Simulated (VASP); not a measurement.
A run of VASP 6.6.1 is set up as follows.

Contents of POSCAR:

```
GaP
1.0
    3.5615490948      0.0000000000      0.0000000000
   -1.7807745474      3.0843919929      0.0000000000
    0.0000000000      0.0000000000      6.0517858936
Ga P
2 2
Direct
    0.0000000000      0.0000000000      0.0000000000
    0.0000000000      0.0000000000      0.5000000000
    0.3333333333      0.6666666667      0.2500000000
    0.6666666667      0.3333333333      0.7500000000
```

The input INCAR.step1:

```
PREC = Accurate
ENCUT = 600
ISMEAR = -1
SIGMA = 0.03
LREAL = False
LASPH = True
NELM = 80
GGA = PE
ALGO = Normal
EDIFF = 1E-4
LWAVE = True
LCHARG = False
```

File INCAR.step2:

```
PREC = Accurate
ENCUT = 600
EDIFF = 1E-7
ISMEAR = -1
SIGMA = 0.03
LREAL = False
LASPH = True
NELM = 80
ALGO = Normal
ISIF = 3
LWAVE = False
LCHARG = False
METAGGA = R2SCAN
LMIXTAU = True
LUSE_VDW = True
IVDW_NL = 2
BPARAM = 11.95
CPARAM = 0.0093
IBRION = 2
NSW = 100
EDIFFG = -0.01
ISTART = 1
```

The input KPOINTS:

```
regular mesh
0
Gamma
  12 12 4
```

Potentials or basis: VASP PAW PBE potentials, release 64 (Ga_d, P).

The run is started by

```bash
$ cat potpaw_PBE.64/Ga_d/POTCAR potpaw_PBE.64/P/POTCAR > POTCAR
$ cp INCAR.step1 INCAR
$ mpirun -np 1 vasp_std > vasp.out
$ cp INCAR.step2 INCAR
$ mpirun -np 1 vasp_std > vasp.out
```

(1) Predict the relaxed cell.

(2) What does it give for the band gap on the k mesh?

## Answers

(1) a = 3.583 Å, b = 3.583 Å, c = 6.011 Å, α = 90.00°, β = 90.00°, γ = 120.00°.

(2) zero (bands 18 and 19 overlap by 3.87 eV).

Time and hardware: the VASP run behind this (4 atoms in its input) took 50 min on one MPI rank of Intel Xeon 8259CL. The host was shared with other jobs, which can slow a run.
